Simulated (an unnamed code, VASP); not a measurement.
**Two plane-wave programs on Mo**

The input POSCAR:

```
Mo
1.0
   -1.5710000000      1.5003050000      1.5710000000
    1.5710000000     -1.5003050000      1.5710000000
    1.5710000000      1.5003050000     -1.5710000000
Mo
1
Direct
    0.0000000000      0.0000000000      0.0000000000
```

File INCAR.step1:

```
SYSTEM = Mo
PREC = Accurate
ENCUT = 520
ISMEAR = 0
SIGMA = 0.15
LREAL = .False.
LASPH = .True.
NELM = 60
NBANDS = 13
GGA = PE
ALGO = Normal
EDIFF = 1E-4
LWAVE = .True.
LCHARG = .False.
```

The input INCAR.step2:

```
SYSTEM = Mo
PREC = Accurate
ENCUT = 520
EDIFF = 1E-6
ISMEAR = 0
SIGMA = 0.15
LREAL = .False.
LASPH = .True.
NELM = 60
ALGO = Normal
ISIF = 2
LWAVE = .False.
LCHARG = .False.
METAGGA = R2SCAN
LMIXTAU = .True.
NBANDS = 13
ISTART = 1
```

KPOINTS

```
Automatic mesh
0
Gamma
  22 22 22
  0 0 0
```

Input for the unnamed code:

```yaml
crystal:
  lattice:
    - [-1.571, 1.500305, 1.571]
    - [1.571, -1.500305, 1.571]
    - [1.571, 1.500305, -1.571]
  atoms:
    - { symbol: Mo, position: [0.0, 0.0, 0.0] }
basis:
  ecutwfc: 500
kpoints:
  mp_grid: { grid: [22, 22, 22] }
hamiltonian:
  xc: r2scan
scf:
  occupations: { method: gaussian, width: 0.15 }
output:
  forces: true
  stress: true
  eigenvalues: true
```

Change from the starting cell: strain -0.0450 x Voigt [0, 1, 0, 0, 0, 0], atoms carried along.

Alike in both runs: task single point; functional r2SCAN; k mesh 22 × 22 × 22; occupations gaussian, width 0.15 eV; no spin polarisation.

```csv
,VASP,unnamed code
version,VASP 6.6.1,unnamed code
potentials or method,"VASP PAW PBE potentials, release 64 (Mo_sv)","scalar-relativistic, plane waves, PAW"
plane-wave cutoff (eV),520,500
valence electrons in the cell,14,14
```

```tsv
	VASP	unnamed code	unnamed code less VASP
gap on the k mesh at the Fermi level (eV)	none	none	-
pressure (GPa)	18.2	16.8	-1.45
traceless stress, the component that is largest in VASP (GPa)	11.48	11.49	+0.005
```

VASP's potentials were made for PBE, not for r2SCAN. A gap of «none» marks a metal or a gap that the smearing closes. The functional is the same, so the differences come from potentials, cutoffs and numerics.

Cost of the runs:

|  | unnamed code | VASP |
| --- | --- | --- |
| wall time | 11 s | not given |
| run on | 1 thread | 1 core |
| processor | Intel Xeon Platinum 8488C (Sapphire Rapids) | Intel Xeon Platinum 8375C (Ice Lake) |
| launch command | `dft run input.yaml --threads 1 --pin off --max-ram 2560MiB --backend cpu --events-out ev --progress --plain --runs-dir out` | `mpirun -np 1 vasp_std > vasp.out` |

Each time is that of a single run on a host shared with other jobs, which can slow it. A time includes anything else that the run computed. The unnamed code was a development build. These times show the scale of the cost.
